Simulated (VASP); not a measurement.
# CsI (Pm-3m) in VASP: settings compared

The runs below take CsI through single point, with PBE0, PBEsol.

Everything below comes from runs of VASP 6.6.1. Logs are shortened: lines on timing, memory, paths and dates and some standing lists are left out, and cuts for length are marked.

### Step 1. The cell of the first run

It takes space group Pm-3m (No. 221, cubic). The conventional cell has a = 4.567 Å, b = 4.567 Å, c = 4.567 Å, α = 90.00°, β = 90.00°, γ = 90.00°. Within 5.2 Å of Cs (site symmetry m-3m) lie 8 I at 3.95 Å and 6 Cs at 4.57 Å. I (site symmetry m-3m) has 8 Cs at 3.95 Å and 6 I at 4.57 Å within 5.2 Å.

### Step 2. Single point, PBE0, non-collinear spin, zero start, spin-orbit coupling

POSCAR

```
CsI
1.0
    4.5667000000      0.0000000000      0.0000000000
    0.0000000000      4.5667000000      0.0000000000
    0.0000000000      0.0000000000      4.5667000000
Cs I
1 1
Direct
    0.0000000000      0.0000000000      0.0000000000
    0.5000000000      0.5000000000      0.5000000000
```

INCAR.step1

```
SYSTEM = CsI
PREC = Accurate
ENCUT = 400
EDIFF = 1E-5
ISMEAR = -1
SIGMA = 0.05
LREAL = .FALSE.
LASPH = .TRUE.
NELM = 200
ALGO = Normal
ISIF = 2
LWAVE = .TRUE.
LCHARG = .FALSE.
MAGMOM = 0 0 0 0 0 0
LORBIT = 11
LSORBIT = .TRUE.
GGA_COMPAT = .FALSE.
LORBMOM = .TRUE.
NBANDS = 28
GGA = PE
```

INCAR.step2

```
SYSTEM = CsI
PREC = Accurate
ENCUT = 400
EDIFF = 1E-6
ISMEAR = -1
SIGMA = 0.05
LREAL = .FALSE.
LASPH = .TRUE.
NELM = 200
ALGO = Normal
ISIF = 2
LWAVE = .FALSE.
LCHARG = .FALSE.
MAGMOM = 0 0 0 0 0 0
LORBIT = 11
LSORBIT = .TRUE.
GGA_COMPAT = .FALSE.
LORBMOM = .TRUE.
GGA = PE
LHFCALC = .TRUE.
AEXX = 0.25
PRECFOCK = Normal
NBANDS = 28
ISTART = 1
```

KPOINTS

```
regular mesh
0
G
  3 3 3
  0 0 0
```

Potentials or basis: VASP PAW PBE potentials, release 64 (Cs_sv, I).

Command:

```sh
$ cat potpaw_PBE.64/Cs_sv/POTCAR potpaw_PBE.64/I/POTCAR > POTCAR
$ cp INCAR.step1 INCAR
$ mpirun -np 1 vasp_ncl > vasp.out
$ cp INCAR.step2 INCAR
$ mpirun -np 1 vasp_ncl > vasp.out
```

OUTCAR:

```text
SYSTEM = CsI
   PREC = Accurate
   ENCUT = 400
   EDIFF = 1E-6
   ISMEAR = -1
   LREAL = .FALSE.
   LASPH = .TRUE.
   NELM = 200
   ISIF = 2
   LORBIT = 11
   LSORBIT = .TRUE.
   GGA = PE
   LHFCALC = .TRUE.
   AEXX = 0.25
   PRECFOCK = Normal
   ISTART = 1

 ion  position               nearest neighbor table
   1  0.000  0.000  0.000-
   2  0.500  0.500  0.500-

  LATTYP: Found a simple cubic cell.
 ALAT       =     4.5667000000

  Lattice vectors:

 A1 = (   4.5667000000,   0.0000000000,   0.0000000000)
 A2 = (   0.0000000000,   4.5667000000,   0.0000000000)
 A3 = (   0.0000000000,   0.0000000000,   4.5667000000)

Analysis of symmetry for initial positions (statically):
=====================================================================
 Subroutine PRICEL returns:
 Original cell was already a primitive cell.

 Routine SETGRP: Setting up the symmetry group for a
 simple cubic supercell.

 Subroutine GETGRP returns: Found 48 space group operations
 (whereof 48 operations were pure point group operations)
 out of a pool of 48 trial point group operations.

The static configuration has the point symmetry O_h .

Analysis of symmetry for dynamics (positions and initial velocities):
=====================================================================
 Subroutine PRICEL returns:
 Original cell was already a primitive cell.

 Routine SETGRP: Setting up the symmetry group for a
 simple cubic supercell.

 Subroutine GETGRP returns: Found 48 space group operations
 (whereof 48 operations were pure point group operations)
 out of a pool of 48 trial point group operations.

The dynamic configuration has the point symmetry O_h .

Analysis of structural, dynamic, and magnetic symmetry:
=====================================================================
 Subroutine PRICEL returns:
 Original cell was already a primitive cell.

 Routine SETGRP: Setting up the symmetry group for a
 simple cubic supercell.

 Subroutine GETGRP returns: Found 48 space group operations
 (whereof 48 operations were pure point group operations)
 out of a pool of 48 trial point group operations.

The overall configuration has the point symmetry O_h .

 Subroutine INISYM returns: Found 48 space group operations
 (whereof 48 operations are pure point group operations),
 and found     1 'primitive' translations

----------------------------------------------------------------------------------------

                                     Primitive cell

  volume of cell :      95.2374

  direct lattice vectors                    reciprocal lattice vectors
     4.566700000  0.000000000  0.000000000     0.218976504  0.000000000  0.000000000
     0.000000000  4.566700000  0.000000000     0.000000000  0.218976504  0.000000000
     0.000000000  0.000000000  4.566700000     0.000000000  0.000000000  0.218976504

  length of vectors
     4.566700000  4.566700000  4.566700000     0.218976504  0.218976504  0.218976504

  position of ions in fractional coordinates (direct lattice)
     0.000000000  0.000000000  0.000000000
     0.500000000  0.500000000  0.500000000

  ion indices of the primitive-cell ions
   primitive index   ion index
                 1           1
                 2           2

----------------------------------------------------------------------------------------

 KPOINTS: regular mesh

Automatic generation of k-mesh.
 Grid dimensions read from file:
 generate k-points for:    3    3    3

 Generating k-lattice:

  Cartesian coordinates                     Fractional coordinates (reciprocal lattice)
     0.072992168  0.000000000  0.000000000     0.333333333  0.000000000  0.000000000
     0.000000000  0.072992168  0.000000000     0.000000000  0.333333333  0.000000000
     0.000000000  0.000000000  0.072992168     0.000000000  0.000000000  0.333333333

  Length of vectors
     0.072992168  0.072992168  0.072992168

  Shift w.r.t. Gamma in fractional coordinates (k-lattice)
     0.000000000  0.000000000  0.000000000

 Subroutine IBZKPT returns following result:
 ===========================================

 Found      4 irreducible k-points:

 Following reciprocal coordinates:
            Coordinates               Weight
  0.000000  0.000000  0.000000      1.000000
  0.333333  0.000000  0.000000      6.000000
  0.333333  0.333333  0.000000     12.000000
  0.333333  0.333333  0.333333      8.000000
   k-points           NKPTS =      4   k-points in BZ     NKDIM =     27   number of bands    NBANDS=     28
[... 35 lines left out ...]
   IMIX   =      1    mixing-type and parameters
     AMIX     =   0.40;   BMIX     =  1.00
     AMIX_MAG =   1.60;   BMIX_MAG =  1.00
  volume/ion in A,a.u.               =      47.62       321.35
  Fermi-wavevector in a.u.,A,eV,Ry     =   0.903328  1.707043 11.102385  0.816002
  Thomas-Fermi vector in A             =   2.026641
   LORBIT       =     11    0 simple, 1 ext, 2 COOP (PROOUT), +10 PAW based schemes
   GGA     = PE    functional components
   LHFCALC =     T    Hartree Fock is set to
   PRECFOCK=normal    Normal, Fast or Accurate (Low or Medium for compatibility)
   ENCUT4O =  -1.0   cutoff for four orbital integrals eV
   NKREDX  =     1    reduce k-point grid by
   NKREDY  =     1    reduce k-point grid by
   NKREDZ  =     1    reduce k-point grid by
   AEXX    =    0.2500 exact exchange contribution
   HFSCREEN=    0.0000 screening length (either q_TF or 0.3 A-1)
   HFSCREENC=   0.0000 screening length for correlation (either q_TF or 0.3 A-1)
   ENCUTFOCK=  -1.0 apply spherical cutoff to Coloumb kernel
   IVDW    =     0    specifies the selected vdW correction
   LEPSILON=     F    determine dielectric tensor
   LRPA    =     F    only Hartree local field effects (RPA)
  energy-cutoff  :      400.00
  volume of cell :       95.24
 maximum number of plane-waves:      3486
 NGX is ok and might be reduce to    30
  NGX = 24; NGY = 24; NGZ = 24

 number of electron      16.0000007 magnetization       0.0000000      0.0000000     -0.0000000

 number of electron      16.0000006 magnetization      -0.0000000     -0.0000000     -0.0000000

 number of electron      16.0000006 magnetization       0.0000000      0.0000000      0.0000000

 Free energy of the ion-electron system (eV)
  ---------------------------------------------------
  ext. energy  EPLUGINS =         0.00000000
  ---------------------------------------------------
  free energy    TOTEN  =        -7.12034461 eV

  energy without entropy =       -7.12034461  energy(sigma->0) =       -7.12034461

 E-fermi :   1.1085     XC(G=0):  -6.1502

 val. band max:       -0.0304809985   @ k =   0.0000   0.0000   0.0000
 cond. band min:       5.3120557156   @ k =   0.0000   0.0000   0.0000
 fundamental gap:      5.3425367141
 Fermi energy:         1.1084959013

 k-point     1 :       0.0000    0.0000    0.0000
  band No.  band energies     occupation
      1     -22.1493      1.00000
      2     -22.1493      1.00000
      3     -11.8545      1.00000
      4     -11.8545      1.00000
      5      -8.9358      1.00000
      6      -8.9358      1.00000
[... 113 lines left out ...]
     27       9.3266      0.00000
     28       9.3266      0.00000

------------------------ aborting loop because EDIFF is reached ----------------------------------------

  FORCE on cell =-STRESS in cart. coord.  units (eV):
  Direction    XX          YY          ZZ          XY          YZ          ZX
  --------------------------------------------------------------------------------------
  -------------------------------------------------------------------------------------
  Total        0.2827904      0.2827904      0.2827904     -0.0000000      0.0000000      0.0000000
  in kB        4.7573801      4.7573801      4.7573801     -0.0000000      0.0000000      0.0000000
  external PRESSURE =       4.7573801 kB  Pullay stress =       0.0000000 kB

 VOLUME and BASIS-vectors are now :
 -----------------------------------------------------------------------------
  energy-cutoff  :      400.00
  volume of cell :       95.24
      direct lattice vectors                 reciprocal lattice vectors
     4.566700000  0.000000000  0.000000000     0.218976504  0.000000000  0.000000000
     0.000000000  4.566700000  0.000000000     0.000000000  0.218976504  0.000000000
     0.000000000  0.000000000  4.566700000     0.000000000  0.000000000  0.218976504

 POSITION                                       TOTAL-FORCE (eV/Angst)
 -----------------------------------------------------------------------------------
      0.00000      0.00000      0.00000         0.000000      0.000000      0.000000
      2.28335      2.28335      2.28335         0.000000      0.000000      0.000000
 -----------------------------------------------------------------------------------
    total drift:                                0.000000     -0.000000     -0.000000

  FREE ENERGIE OF THE ION-ELECTRON SYSTEM (eV)
  ---------------------------------------------------
  free  energy   TOTEN  =        -7.1203446077 eV

  energy  without entropy=       -7.1203446077  energy(sigma->0) =       -7.12034461

 orbital moment (x)

 # of ion     p       d       tot
 ----------------------------------------
  1         0.000  -0.000   0.000
  2        -0.000  -0.000  -0.000
 ----------------------------------------
           -0.000  -0.000  -0.000

 orbital moment (y)

 # of ion     p       d       tot
 ----------------------------------------
  1         0.000  -0.000   0.000
  2        -0.000  -0.000  -0.000
 ----------------------------------------
           -0.000  -0.000  -0.000

 orbital moment (z)

 # of ion     p       d       tot
 ----------------------------------------
  1         0.000  -0.000   0.000
  2        -0.000  -0.000  -0.000
 ----------------------------------------
           -0.000  -0.000  -0.000

 Spin-Orbit-Coupling matrix elements

 Ion:    1  E_soc:     -0.3168990
 l=   1
     0.0000000    -0.0527597    -0.0527597
    -0.0527597     0.0000000    -0.0527597
    -0.0527597    -0.0527597     0.0000000
 l=   2
     0.0000000    -0.0000155     0.0000000    -0.0000155    -0.0000413
    -0.0000155     0.0000000    -0.0000310    -0.0000155    -0.0000103
     0.0000000    -0.0000310     0.0000000    -0.0000310     0.0000000
    -0.0000155    -0.0000155    -0.0000310     0.0000000    -0.0000103
    -0.0000413    -0.0000103     0.0000000    -0.0000103     0.0000000
 l=   3
     0.0000000     0.0000000     0.0000000     0.0000000     0.0000000     0.0000000     0.0000000
     0.0000000     0.0000000     0.0000000     0.0000000     0.0000000     0.0000000     0.0000000
     0.0000000     0.0000000     0.0000000     0.0000000     0.0000000     0.0000000     0.0000000
     0.0000000     0.0000000     0.0000000     0.0000000     0.0000000     0.0000000     0.0000000
     0.0000000     0.0000000     0.0000000     0.0000000     0.0000000     0.0000000     0.0000000
     0.0000000     0.0000000     0.0000000     0.0000000     0.0000000     0.0000000     0.0000000
     0.0000000     0.0000000     0.0000000     0.0000000     0.0000000     0.0000000     0.0000000

 Ion:    2  E_soc:     -0.2393595
 l=   1
     0.0000000    -0.0398882    -0.0398882
    -0.0398882     0.0000000    -0.0398882
    -0.0398882    -0.0398882     0.0000000
 l=   2
     0.0000000    -0.0000008     0.0000000    -0.0000008    -0.0000042
    -0.0000008     0.0000000    -0.0000032    -0.0000008    -0.0000011
     0.0000000    -0.0000032     0.0000000    -0.0000032     0.0000000
    -0.0000008    -0.0000008    -0.0000032     0.0000000    -0.0000011
    -0.0000042    -0.0000011     0.0000000    -0.0000011     0.0000000
 l=   3
     0.0000000     0.0000000     0.0000000     0.0000000     0.0000000     0.0000000     0.0000000
     0.0000000     0.0000000     0.0000000     0.0000000     0.0000000     0.0000000     0.0000000
     0.0000000     0.0000000     0.0000000     0.0000000     0.0000000     0.0000000     0.0000000
     0.0000000     0.0000000     0.0000000     0.0000000     0.0000000     0.0000000     0.0000000
     0.0000000     0.0000000     0.0000000     0.0000000     0.0000000     0.0000000     0.0000000
     0.0000000     0.0000000     0.0000000     0.0000000     0.0000000     0.0000000     0.0000000
     0.0000000     0.0000000     0.0000000     0.0000000     0.0000000     0.0000000     0.0000000

 total charge

# of ion       s       p       d       tot
------------------------------------------
    1        2.142   4.735   0.025   6.902
    2        1.491   2.927   0.002   4.419
--------------------------------------------------
tot          3.633   7.662   0.026  11.321

 magnetization (x)

# of ion       s       p       d       tot
------------------------------------------
    1        0.000  -0.000  -0.000  -0.000
    2        0.000  -0.000   0.000  -0.000
--------------------------------------------------
tot          0.000  -0.000  -0.000  -0.000

 magnetization (y)

# of ion       s       p       d       tot
------------------------------------------
    1        0.000   0.000  -0.000   0.000
    2        0.000   0.000   0.000   0.000
--------------------------------------------------
tot          0.000   0.000  -0.000   0.000

 magnetization (z)

# of ion       s       p       d       tot
------------------------------------------
    1        0.000   0.000   0.000   0.000
    2        0.000   0.000   0.000   0.000
--------------------------------------------------
tot          0.000   0.000   0.000   0.000
```

Run time: 4.3 min. Hardware: 1 thread of Intel Xeon Platinum 8259CL at 2.50GHz (Skylake/Cascade Lake), shared host; peak memory 0.29 GiB.

What came out:

- Free energy: -7.1203 eV
- Pressure: 0.5 GPa
- Net moment: 0.00 μB per cell
- Valence electrons inside the program's atomic spheres: Cs 6.90; I 4.42

Moments on the atoms (μB; x, y, z):
```
Cs  0.00 0.00 0.00
I   0.00 0.00 0.00
```

Caveat: the k points lie up to 0.46 Å⁻¹ apart; the PAW data sets were made with another functional, which shifts forces and pressure a little.

### Step 3. Single point, PBEsol

This run uses another cell than the first one, of 45.66 Å³/atom.

INCAR

```
SYSTEM = CsI
ALGO = Normal ; EDIFF = 1E-6
ENCUT = 500 ; GGA = PS
GGA_COMPAT = .FALSE. ; ISIF = 2
ISMEAR = -1 ; LASPH = .TRUE.
LCHARG = .FALSE. ; LREAL = .FALSE.
LWAVE = .FALSE. ; NBANDS = 15
NELM = 120 ; PREC = Accurate
SIGMA = 0.05
```

KPOINTS

```
k-points
0
G
  6 6 6
  0 0 0
```

POSCAR

```
CsI
1.0
    4.5033232769      0.0000000000      0.0000000000
    0.0000000000      4.5033232769      0.0000000000
    0.0000000000      0.0000000000      4.5033232769
Cs I
1 1
Direct
    0.0000000000      0.0000000000      0.0000000000
    0.5000000000      0.5000000000      0.5000000000
```

Potentials or basis: VASP PAW PBE potentials, release 64 (Cs_sv, I).

Command:

```sh
$ cat potpaw_PBE.64/Cs_sv/POTCAR potpaw_PBE.64/I/POTCAR > POTCAR
$ mpirun -np 1 vasp_std > vasp.out
```

It took 31 s on 1 thread of AMD EPYC 7R43 (Zen 3), shared host; peak memory 0.18 GiB.

Results (log left out):

* Free energy: -5.7745 eV
* Pressure: 0.1 GPa
* Band gap on the k mesh: 3.84 eV (least direct gap 3.92 eV)

Levels at points of the mesh, in eV from the valence-band top:
| k point | band 6 | band 7 | band 8 | band 9 | band 10 | band 11 |
| --- | --- | --- | --- | --- | --- | --- |
| (0.00, 0.00, 0.00) | -0.08 | -0.08 | -0.08 | 3.84 | 4.01 | 4.01 |
| (0.50, 0.00, 0.00) | -1.71 | -0.28 | -0.28 | 5.09 | 6.52 | 6.68 |
| (0.50, 0.50, 0.00) | -0.90 | -0.90 | 0.00 | 4.11 | 4.83 | 6.04 |
| (0.50, 0.50, 0.50) | -1.45 | -1.45 | -1.45 | 7.19 | 7.19 | 7.19 |

Caveat: the PAW data sets were made with another functional, which shifts forces and pressure a little; spin-orbit coupling is left out, which moves the levels of the heavy elements. A k mesh can miss the band edges.
